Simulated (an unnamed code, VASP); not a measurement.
## In in VASP and in the unnamed code

The input INCAR:

```
  ALGO = Normal
  EDIFF = 1E-6
  ENCUT = 520
  GGA = RP
  ISIF = 2
  ISMEAR = -1
  LASPH = T
  LCHARG = F
  LREAL = F
  LWAVE = F
  NBANDS = 34
  NELM = 80
  PREC = Accurate
  SIGMA = 0.1
```

The input KPOINTS:

```
k-points
0
Gamma
  12 12 4
```

File POSCAR:

```
In
1.0
    3.3037134121      0.0000000000      0.0000000000
   -1.6518567060      2.8610997417      0.0000000000
    0.0000000000      0.0000000000     10.7304983079
In
4
Direct
    1.0000000000      1.0000000000      1.0000000000
    1.0000000000      1.0000000000      0.5000000000
    0.3333333333      0.6666666667      0.2500000000
    0.6666666667      0.3333333333      0.7500000000
```

Input for the unnamed code:

```yaml
crystal:
  lattice:
    - [3.3037134121, 0.0, 0.0]
    - [-1.651856706, 2.8610997417, 0.0]
    - [0.0, 0.0, 10.7304983079]
  atoms:
    - { symbol: In, position: [1.0, 1.0, 1.0] }
    - { symbol: In, position: [1.0, 1.0, 0.5] }
    - { symbol: In, position: [0.3333333333, 0.6666666667, 0.25] }
    - { symbol: In, position: [0.6666666667, 0.3333333333, 0.75] }
hamiltonian:
  xc: rpbe
  pseudopotentials:
    kind: paw
    paw:
      In: "pseudopotentials/In.paw"
basis:
  ecutwfc: 420
  fft_grid_basis: typed
kpoints:
  mp_grid: { grid: [12, 12, 4], shift: [0, 0, 0] }
magnetization:
  spin_polarized: false
scf:
  occupations: { method: fermi_dirac, width: 0.1 }
  lower_state_search: "off"
output:
  stress: true
```

Alike in both runs: task single point; functional RPBE; k mesh 12 × 12 × 4; occupations fermi-dirac, width 0.1 eV; no spin polarisation.

```csv
,VASP,unnamed code
version,VASP 6.6.1,unnamed code
potentials or method,"VASP PAW PBE potentials, release 64 (In_d)","plane waves (420 eV) with PAW, scalar-relativistic"
plane-wave cutoff (eV),520,420
valence electrons in the cell,52,52
```

```tsv
	VASP	unnamed code	unnamed code less VASP
pressure (GPa)	5.4	5.4	+0.02
traceless stress, the component that is largest in VASP (GPa)	0.09	0.10	+0.003
```

VASP's potentials were made for PBE, not for RPBE. The functional is the same, so the differences come from potentials, cutoffs and numerics.

How long it took:

- unnamed code: 5.2 s of wall time on 2 threads of an Arm Neoverse V1.

Each time is that of a single run on a shared host, so it is rough. A time includes anything else that the run computed. The unnamed code was a development build. These times show the scale of the cost.
